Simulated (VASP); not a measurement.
# Hf2Ge3 (P4/mmm) in VASP: single point with PBE

Aim: the single point of Hf2Ge3 with PBE.

Everything below comes from runs of VASP 6.6.1. Logs are shortened: lines on timing, memory, paths and dates and some standing lists are left out, and cuts for length are marked.

### 1 The cell of the first run

It takes space group P4/mmm (No. 123, tetragonal). Conventional cell: a = 5.247 Å, b = 5.247 Å, c = 4.961 Å, α = 90.00°, β = 90.00°, γ = 90.00°. Within 3.8 Å of Hf (site symmetry mmm) lie 8 Ge at 2.62 to 3.61 Å and 4 Hf at 3.71 Å. Within 3.3 Å of Ge (site symmetry 4/mmm) lie 2 Ge at 2.48 Å and 4 Hf at 2.62 Å. Ge (site symmetry 4/mmm) has 4 Hf at 2.62 Å within 3.5 Å. Ge (site symmetry 4/mmm) has 2 Ge at 2.48 Å within 3.3 Å.

The cell was generated, and may not be a known phase.

### 2 Single point, PBE

INCAR

```
PREC     = Accurate       # precision mode
ENCUT    = 500            # plane-wave cutoff, eV
EDIFF    = 1E-6           # SCF threshold, eV
ISMEAR   = 0              # smearing method
SIGMA    = 0.2            # smearing width, eV
LREAL    = F              # projectors in reciprocal space
LASPH    = T              # aspherical terms in the spheres
NELM     = 120            # most SCF steps
ALGO     = Normal         # electronic algorithm
ISIF     = 2              # what is computed and relaxed
LWAVE    = F              # write WAVECAR
LCHARG   = F              # write CHGCAR
GGA      = PE             # functional
NBANDS   = 39             # bands
GGA_COMPAT= F
```

KPOINTS

```
regular mesh
0
Gamma
  3 3 4
```

POSCAR

```
Hf2Ge3
1.0
    5.2471351778      0.0000000000      0.0000000000
    0.0000000000      5.2471351778      0.0000000000
    0.0000000000      0.0000000000      4.9614986287
Hf Ge
2 3
Direct
    0.0000000000      0.5000000000      0.5000000000
    0.5000000000      0.0000000000      0.5000000000
    0.0000000000      0.0000000000      0.5000000000
    0.5000000000      0.5000000000      0.5000000000
    0.0000000000      0.0000000000      0.0000000000
```

Potentials or basis: VASP PAW PBE potentials, release 64 (Hf_pv, Ge_d).

On the command line:

```sh
cat potpaw_PBE.64/Hf_pv/POTCAR potpaw_PBE.64/Ge_d/POTCAR > POTCAR
mpirun -np 1 vasp_std > vasp.out
```

OUTCAR:

```text
PREC = Accurate
   ENCUT = 500
   EDIFF = 1E-6
   ISMEAR = 0
   LREAL = F
   LASPH = T
   NELM = 120
   ISIF = 2
   GGA = PE

 ion  position               nearest neighbor table
   1  0.000  0.500  0.500-   3 2.62   4 2.62   3 2.62   4 2.62   2 3.71   2 3.71   2 3.71   2 3.71

   2  0.500  0.000  0.500-   3 2.62   4 2.62   4 2.62   3 2.62   1 3.71   1 3.71   1 3.71   1 3.71

   3  0.000  0.000  0.500-   5 2.48   5 2.48   1 2.62   2 2.62   1 2.62   2 2.62
   4  0.500  0.500  0.500-   1 2.62   2 2.62   2 2.62   1 2.62
   5  0.000  0.000  0.000-   3 2.48   3 2.48

  LATTYP: Found a simple tetragonal cell.
 ALAT       =     5.2471351778
 C/A-ratio  =     0.9455633332

  Lattice vectors:

 A1 = (   5.2471351778,   0.0000000000,   0.0000000000)
 A2 = (   0.0000000000,   5.2471351778,   0.0000000000)
 A3 = (   0.0000000000,   0.0000000000,   4.9614986287)

Analysis of symmetry for initial positions (statically):
=====================================================================
 Subroutine PRICEL returns:
 Original cell was already a primitive cell.

 Routine SETGRP: Setting up the symmetry group for a
 simple tetragonal supercell.

 Subroutine GETGRP returns: Found 16 space group operations
 (whereof 16 operations were pure point group operations)
 out of a pool of 16 trial point group operations.

The static configuration has the point symmetry D_4h.

Analysis of symmetry for dynamics (positions and initial velocities):
=====================================================================
 Subroutine PRICEL returns:
 Original cell was already a primitive cell.

 Routine SETGRP: Setting up the symmetry group for a
 simple tetragonal supercell.

 Subroutine GETGRP returns: Found 16 space group operations
 (whereof 16 operations were pure point group operations)
 out of a pool of 16 trial point group operations.

The dynamic configuration has the point symmetry D_4h.

 Subroutine INISYM returns: Found 16 space group operations
 (whereof 16 operations are pure point group operations),
 and found     1 'primitive' translations

----------------------------------------------------------------------------------------

                                     Primitive cell

  volume of cell :     136.6021

  direct lattice vectors                    reciprocal lattice vectors
     5.247135178  0.000000000  0.000000000     0.190580186  0.000000000  0.000000000
     0.000000000  5.247135178  0.000000000     0.000000000  0.190580186  0.000000000
     0.000000000  0.000000000  4.961498629     0.000000000  0.000000000  0.201552006

  length of vectors
     5.247135178  5.247135178  4.961498629     0.190580186  0.190580186  0.201552006

  position of ions in fractional coordinates (direct lattice)
     0.000000000  0.500000000  0.500000000
     0.500000000  0.000000000  0.500000000
     0.000000000  0.000000000  0.500000000
     0.500000000  0.500000000  0.500000000
     0.000000000  0.000000000  0.000000000

  ion indices of the primitive-cell ions
   primitive index   ion index
                 1           1
                 2           2
                 3           3
                 4           4
                 5           5

----------------------------------------------------------------------------------------

 KPOINTS: regular mesh

Automatic generation of k-mesh.
 Grid dimensions read from file:
 generate k-points for:    3    3    4

 Generating k-lattice:

  Cartesian coordinates                     Fractional coordinates (reciprocal lattice)
     0.063526729  0.000000000  0.000000000     0.333333333  0.000000000  0.000000000
     0.000000000  0.063526729  0.000000000     0.000000000  0.333333333  0.000000000
     0.000000000  0.000000000  0.050388001     0.000000000  0.000000000  0.250000000

  Length of vectors
     0.063526729  0.063526729  0.050388001

  Shift w.r.t. Gamma in fractional coordinates (k-lattice)
     0.000000000  0.000000000  0.000000000

 Subroutine IBZKPT returns following result:
 ===========================================

 Found      9 irreducible k-points:

 Following reciprocal coordinates:
            Coordinates               Weight
  0.000000  0.000000  0.000000      1.000000
  0.333333  0.000000  0.000000      4.000000
  0.333333  0.333333  0.000000      4.000000
  0.000000  0.000000  0.250000      2.000000
  0.333333  0.000000  0.250000      8.000000
  0.333333  0.333333  0.250000      8.000000
  0.000000  0.000000  0.500000      1.000000
  0.333333  0.000000  0.500000      4.000000
  0.333333  0.333333  0.500000      4.000000
   k-points           NKPTS =      9   k-points in BZ     NKDIM =      9   number of bands    NBANDS=     39
   number of dos      NEDOS =    301   number of ions     NIONS =      5
   total plane-waves  NPLWV =  57600
   dimension x,y,z NGX =    40 NGY =   40 NGZ =   36
   dimension x,y,z NGXF=    80 NGYF=   80 NGZF=   72
   ions per type =               2   3
   NGX,Y,Z   is equivalent  to a cutoff of  12.67, 12.67, 12.06 a.u.
   NGXF,Y,Z  is equivalent  to a cutoff of  25.35, 25.35, 24.13 a.u.
 SYSTEM =  unknown system
   PREC   = accura    normal or accurate (medium, high low for compatibility)
   ISTART =      0    job   : 0-new  1-cont  2-samecut
   ICHARG =      2    charge: 1-file 2-atom 10-const
   ISPIN  =      1    spin polarized calculation?
   LNONCOLLINEAR =      F non collinear calculations
   LSORBIT =      F    spin-orbit coupling
   LASPH  =      T    aspherical Exc in radial PAW
   ENCUT  =  500.0 eV  36.75 Ry    6.06 a.u.   9.57  9.57  9.05*2*pi/ulx,y,z
   NELM   =    120;   NELMIN=  2; NELMDL= -5     # of ELM steps
   EDIFF  = 0.1E-05   stopping-criterion for ELM
   LREAL  =      F    real-space projection
   EDIFFG = 0.1E-04   stopping-criterion for IOM
   NSW    =      0    number of steps for IOM
   IBRION =     -1    ionic relax: 0-MD 1-quasi-New 2-CG
   NFREE  =      0    steps in history (QN), initial steepest desc. (CG)
   ISIF   =      2    stress and relaxation
   ISYM   =      2    0-nonsym 1-usesym 2-fastsym
   POTIM  = 0.5000    time-step for ionic-motion
   TEBEG  =    0.0;   TEEND  =   0.0 temperature during run
   PSTRESS=    0.0 pullay stress
   NELECT =      62.0000    total number of electrons
   NUPDOWN=      -1.0000    fix difference up-down
   EMIN   =  10.00;   EMAX   =-10.00  energy-range for DOS
   EFERMI =   0.00;   METHOD = LEGACY
   ISMEAR =     0;   SIGMA  =   0.20  broadening in eV -4-tet -1-fermi 0-gaus
   EFERMI_NEDOS =   21; number of points for ismear=-14 and -15
   IALGO  =     38    algorithm
   IMIX   =      4    mixing-type and parameters
     AMIX     =   0.40;   BMIX     =  1.00
     AMIX_MAG =   1.60;   BMIX_MAG =  1.00
  volume/ion in A,a.u.               =      27.32       184.37
  Fermi-wavevector in a.u.,A,eV,Ry     =   1.258113  2.377489 21.535954  1.582848
  Thomas-Fermi vector in A             =   2.391739
   LORBIT       =      0    0 simple, 1 ext, 2 COOP (PROOUT), +10 PAW based schemes
   GGA     = PE    functional components
   LHFCALC =     F    Hartree Fock is set to
   AEXX    =    0.0000 exact exchange contribution
   IVDW    =     0    specifies the selected vdW correction
   LEPSILON=     F    determine dielectric tensor
   LRPA    =     F    only Hartree local field effects (RPA)
 non-spin polarized calculation
 Gauss-broadening in eV      SIGMA  =   0.20
  energy-cutoff  :      500.00
  volume of cell :      136.60
 maximum number of plane-waves:      3482
 NGX is ok and might be reduce to    40

 number of electron      62.0000030 magnetization

 Free energy of the ion-electron system (eV)
  ---------------------------------------------------
  ext. energy  EPLUGINS =         0.00000000
  ---------------------------------------------------
  free energy    TOTEN  =       -31.60568045 eV

  energy without entropy =      -31.56804351  energy(sigma->0) =      -31.58686198

 E-fermi :   3.0579     XC(G=0):  -9.4824

 val. band max:        3.0308018478   @ k =   0.3333   0.3333   0.2500
 cond. band min:       3.3655986470   @ k =   0.0000   0.0000   0.0000
 fundamental gap:      0.3347967992
 Fermi energy:         3.0578811370

 k-point     1 :       0.0000    0.0000    0.0000
  band No.  band energies     occupation
      1     -28.3837      2.00000
      2     -28.3687      2.00000
      3     -28.0632      2.00000
      4     -28.0632      2.00000
      5     -27.9777      2.00000
      6     -27.9777      2.00000
[... 31 lines left out ...]
     38       5.1526      0.00000
     39       6.1241      0.00000

 k-point     2 :       0.3333    0.0000    0.0000
  band No.  band energies     occupation
      1     -28.3802      2.00000
      2     -28.3727      2.00000
      3     -28.0544      2.00000
      4     -28.0430      2.00000
      5     -28.0107      2.00000
      6     -27.9989      2.00000
[... 31 lines left out ...]
     38       6.4766      0.00000
     39       6.5414      0.00000

 k-point     3 :       0.3333    0.3333    0.0000
  band No.  band energies     occupation
      1     -28.3786      2.00000
      2     -28.3748      2.00000
      3     -28.0839      2.00000
      4     -28.0602      2.00000
      5     -28.0057      2.00000
      6     -27.9810      2.00000
[... 31 lines left out ...]
     38       6.5144      0.00000
     39       6.5695      0.00000

 k-point     4 :       0.0000    0.0000    0.2500
  band No.  band energies     occupation
      1     -28.3846      2.00000
      2     -28.3694      2.00000
      3     -28.0632      2.00000
      4     -28.0632      2.00000
      5     -27.9777      2.00000
      6     -27.9777      2.00000
[... 31 lines left out ...]
     38       5.0671      0.00000
     39       6.1408      0.00000

 k-point     5 :       0.3333    0.0000    0.2500
  band No.  band energies     occupation
      1     -28.3810      2.00000
      2     -28.3735      2.00000
      3     -28.0543      2.00000
      4     -28.0429      2.00000
      5     -28.0106      2.00000
      6     -27.9988      2.00000
[... 31 lines left out ...]
     38       6.3702      0.00000
     39       6.6388      0.00000

 k-point     6 :       0.3333    0.3333    0.2500
  band No.  band energies     occupation
      1     -28.3794      2.00000
      2     -28.3756      2.00000
      3     -28.0838      2.00000
      4     -28.0601      2.00000
      5     -28.0056      2.00000
      6     -27.9809      2.00000
[... 31 lines left out ...]
     38       6.3447      0.00000
     39       6.4970      0.00000

 k-point     7 :       0.0000    0.0000    0.5000
  band No.  band energies     occupation
      1     -28.3855      2.00000
      2     -28.3702      2.00000
      3     -28.0631      2.00000
      4     -28.0631      2.00000
      5     -27.9776      2.00000
      6     -27.9776      2.00000
[... 31 lines left out ...]
     38       6.1529      0.00000
     39       6.5248      0.00000

 k-point     8 :       0.3333    0.0000    0.5000
  band No.  band energies     occupation
      1     -28.3819      2.00000
      2     -28.3742      2.00000
      3     -28.0543      2.00000
      4     -28.0429      2.00000
      5     -28.0105      2.00000
      6     -27.9988      2.00000
[... 31 lines left out ...]
     38       6.0002      0.00000
     39       7.0072      0.00000

 k-point     9 :       0.3333    0.3333    0.5000
  band No.  band energies     occupation
      1     -28.3802      2.00000
      2     -28.3764      2.00000
      3     -28.0837      2.00000
      4     -28.0600      2.00000
      5     -28.0055      2.00000
      6     -27.9809      2.00000
[... 31 lines left out ...]
     38       6.4935      0.00000
     39       6.7100      0.00000

------------------------ aborting loop because EDIFF is reached ----------------------------------------

  FORCE on cell =-STRESS in cart. coord.  units (eV):
  Direction    XX          YY          ZZ          XY          YZ          ZX
  --------------------------------------------------------------------------------------
  -------------------------------------------------------------------------------------
  Total       -0.2331232     -0.2331232      0.1141275      0.0000000      0.0000000      0.0000000
  in kB       -2.7342528     -2.7342528      1.3385772      0.0000000      0.0000000      0.0000000
  external PRESSURE =      -1.3766428 kB  Pullay stress =       0.0000000 kB

 VOLUME and BASIS-vectors are now :
 -----------------------------------------------------------------------------
  energy-cutoff  :      500.00
  volume of cell :      136.60
      direct lattice vectors                 reciprocal lattice vectors
     5.247135178  0.000000000  0.000000000     0.190580186  0.000000000  0.000000000
     0.000000000  5.247135178  0.000000000     0.000000000  0.190580186  0.000000000
     0.000000000  0.000000000  4.961498629     0.000000000  0.000000000  0.201552006

 POSITION                                       TOTAL-FORCE (eV/Angst)
 -----------------------------------------------------------------------------------
      0.00000      2.62357      2.48075         0.000000      0.000000      0.000000
      2.62357      0.00000      2.48075         0.000000      0.000000      0.000000
      0.00000      0.00000      2.48075         0.000000      0.000000      0.000000
      2.62357      2.62357      2.48075         0.000000      0.000000      0.000000
      0.00000      0.00000      0.00000         0.000000      0.000000      0.000000
 -----------------------------------------------------------------------------------
    total drift:                               -0.000000      0.000000     -0.000000

  FREE ENERGIE OF THE ION-ELECTRON SYSTEM (eV)
  ---------------------------------------------------
  free  energy   TOTEN  =       -31.6056804478 eV

  energy  without entropy=      -31.5680435123  energy(sigma->0) =      -31.58686198
```

It took 50 s on 1 thread of Intel Xeon 8481C, shared host; peak memory 0.24 GiB.

Results:

```
Free energy            : -31.6057 eV
Pressure               : -0.1 GPa
Band gap on the k mesh : zero (bands 31 and 32 overlap by 1.10 eV)
```

Levels at points of the mesh, in eV from the Fermi level:
| k point | band 27 | band 28 | band 29 | band 30 | band 31 | band 32 | band 33 | band 34 | band 35 | band 36 |
| --- | --- | --- | --- | --- | --- | --- | --- | --- | --- | --- |
| (0.00, 0.00, 0.00) | -2.36 | -0.86 | 0.31 | 0.37 | 0.37 | 0.44 | 0.78 | 1.00 | 1.00 | 2.00 |
| (0.00, 0.00, 0.50) | -1.33 | -1.33 | -0.80 | -0.64 | 0.79 | 1.65 | 1.65 | 1.72 | 1.72 | 1.82 |

Caveat: the k points lie up to 0.40 Å⁻¹ apart, too coarse for converged energies and pressures of a metal; spin-orbit coupling is left out, which moves the levels of the heavy elements.

The gap in the log of VASP goes by the Fermi energy; the results here count the filled bands.